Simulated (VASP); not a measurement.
Wanted: the native input for a VASP 6.6.1 run.

```
Task                   : single point
Functional             : PBE
Potentials or basis    : VASP PAW PBE potentials, release 64 (Na_pv, Cl)
Cutoff                 : 520 eV
k mesh                 : 8 × 8 × 8
Occupations            : fermi-dirac, width 0.02 eV
Spin                   : no spin polarisation
Dipole correction      : no
Further INCAR settings : ALGO = Normal; EDIFF = 1e-06; NBANDS = 14
```

The structure of NaCl lies in POSCAR:

```
NaCl
1.0
    0.0000000000      2.8587528019      2.7831063769
    2.8587528019      0.0000000000      2.7831063769
    2.8587528019      2.8587528019      0.0000000000
Na Cl
1 1
Direct
    0.0000000000      0.0000000000      0.0000000000
    0.5000000000      0.5000000000      0.5000000000
```

This cell differs from its parent crystal: epitaxial xy strain +2.0%.

These files were run (other wordings do the same):

INCAR

```
SYSTEM = NaCl
PREC = Accurate ; ENCUT = 520
EDIFF = 1E-6 ; ISMEAR = -1
SIGMA = 0.02 ; LREAL = .False.
LASPH = .True. ; NELM = 100
ALGO = Normal ; ISIF = 2
LWAVE = .False. ; LCHARG = .False.
GGA = PE ; NBANDS = 14
```

KPOINTS

```
regular mesh
0
Gamma
  8 8 8
  0 0 0
```

Potentials or basis: VASP PAW PBE potentials, release 64 (Na_pv, Cl).

Launch:

```console
$ cat potpaw_PBE.64/Na_pv/POTCAR potpaw_PBE.64/Cl/POTCAR > POTCAR
$ mpirun -np 1 vasp_std > vasp.out
```

Results of the run:

```
Pressure               : 0.4 GPa
Band gap on the k mesh : 5.05 eV
```

Caveat: the cell differs from its parent crystal (epitaxial xy strain +2.0%).

Run time: 17 s on 1 thread of AMD EPYC 9R45 96-Core Processor (Zen 5), on a shared host, peak memory 0.15 GiB.
